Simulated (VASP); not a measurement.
CaF3: single point with r2SCAN

CaF3:

```xyz
4
Lattice="-1.8507 1.8507 3.1400 1.8507 -1.8507 3.1400 1.8507 1.8507 -3.1400" Properties=species:S:1:pos:R:3 pbc="T T T"
Ca    0.0000    0.0000    0.0000
F     0.0000    1.8507    1.5700
F     1.8507    0.0000    1.5700
F     0.0000    0.0000    3.1400
```

* Program: VASP 6.6.1
* Task: single point
* Functional: r2SCAN
* Potentials or basis: VASP PAW PBE potentials, release 64 (Ca_sv, F)
* Cutoff: 520 eV
* k mesh: 9 × 9 × 9
* Occupations: methfessel-paxton, width 0.1 eV
* Spin: no spin polarisation

| Quantity | Value |
| --- | --- |
| Pressure | 4.0 GPa |
| Band gap on the k mesh | zero (an odd number of electrons rules out a gap without spin polarisation) |

Stress tensor (GPa, compression positive):
```
4.08 0.00 0.00
0.00 4.08 0.00
0.00 0.00 3.79
```

Levels at points of the mesh, in eV from the Fermi level:
```csv
k point,band 12,band 13,band 14,band 15,band 16,band 17,band 18,band 19
"(0.00, 0.00, 0.00)",-1.82,-1.82,-0.01,0.04,0.04,9.12,10.01,10.67
```

It took 2.2 min on 1 thread of Intel(R) Xeon(R) 6975P-C (Granite Rapids), on a shared host, peak memory 0.21 GiB.

Caveat: the cell stands under pressure; the PAW data sets were made with another functional, which shifts forces and pressure a little; an odd number of electrons without spin polarisation forces a metal; a magnetic or distorted state may lie lower.
